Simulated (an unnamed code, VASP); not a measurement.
## RbOs3: VASP beside the unnamed code

File INCAR:

```
SYSTEM = RbOs3
PREC = Accurate
ENCUT = 600
EDIFF = 1E-6
ISMEAR = 0
SIGMA = 0.1
LREAL = .FALSE.
LASPH = .TRUE.
NELM = 80
ALGO = Normal
ISIF = 3
LWAVE = .FALSE.
LCHARG = .FALSE.
GGA = PE
IBRION = 2
NSW = 90
EDIFFG = -0.04
```

KPOINTS

```
Automatic mesh
0
G
  4 4 4
  0 0 0
```

POSCAR

```
RbOs3
1.0
    3.8076313362      0.0000000000      0.0000000000
    0.0000000000      4.1959537158      0.0000000000
    0.0000000000      0.0000000000      6.1206942326
Rb Os
1 3
Direct
    0.0000000000      0.0000000000      0.1597778787
    0.2292826215      0.5000000000      0.6666666667
    0.7707173785      0.5000000000      0.6666666667
    0.5000000000      0.0000000000      0.4224345016
```

Input for the unnamed code:

```yaml
crystal:
  lattice:
    - [3.8076313362, 0.0, 0.0]
    - [0.0, 4.1959537158, 0.0]
    - [0.0, 0.0, 6.1206942326]
  atoms:
    - { symbol: Rb, position: [0.0, 0.0, 0.1597778787] }
    - { symbol: Os, position: [0.2292826215, 0.5, 0.6666666667] }
    - { symbol: Os, position: [0.7707173785, 0.5, 0.6666666667] }
    - { symbol: Os, position: [0.5, 0.0, 0.4224345016] }
basis:
  ecutwfc: 420
kpoints:
  mp_grid: { grid: [4, 4, 4] }
hamiltonian:
  xc: pbe
scf:
  occupations: { method: gaussian, width: 0.1 }
  lower_state_search: "off"
output:
  forces: true
  stress: true
  eigenvalues: true
relax:
  adjacent_minimum: "off"
  f_tol: 0.04
  max_steps: 70
  cell: { stress_tol: 0.4 }
```

Alike in both runs: task relaxation of cell and atoms; functional PBE; k mesh 4 × 4 × 4; occupations gaussian, width 0.1 eV; no spin polarisation.

|  | VASP | unnamed code |
| --- | --- | --- |
| version | VASP 6.6.1 | unnamed code |
| potentials or method | VASP PAW PBE potentials, release 64 (Rb_sv, Os) | scalar-relativistic, plane waves, PAW |
| plane-wave cutoff (eV) | 600 | 420 |
| valence electrons in the cell | 33 | 57 |

|  | VASP | unnamed code | unnamed code less VASP |
| --- | --- | --- | --- |
| gap on the k mesh at the Fermi level, each at its own relaxed structure (eV) | none | none | - |
| relaxed volume (Å³/atom) | 29.59 | 29.65 | +0.067 |
| relaxed length of the cell vector where the two differ most in proportion (Å) | 3.696 | 3.712 | +0.0167 |

A gap of «none» marks a metal or a gap that the smearing closes. VASP's potentials hold 33 valence electrons a cell and the unnamed code's 57, so a difference there can come from the potentials and not from the codes.

The k mesh is coarse, so the values compare programs but aren't converged. Neither program's run includes spin-orbit coupling. Noted on VASP's run: the volume moved by over 15 %.

Cost of the runs:

- unnamed code: 66 s of wall time on 1 thread of an Intel Xeon 6975P-C (Granite Rapids), started by `dft run input.yaml --threads 1 --pin off --max-ram 2560MiB --backend cpu --events-out ev --progress --plain --runs-dir out`.

Each time is that of a single run on a shared host, so it is rough. The unnamed code's time covers its whole relaxation, of 16 steps. The unnamed code was a development build. These times show the scale of the cost.
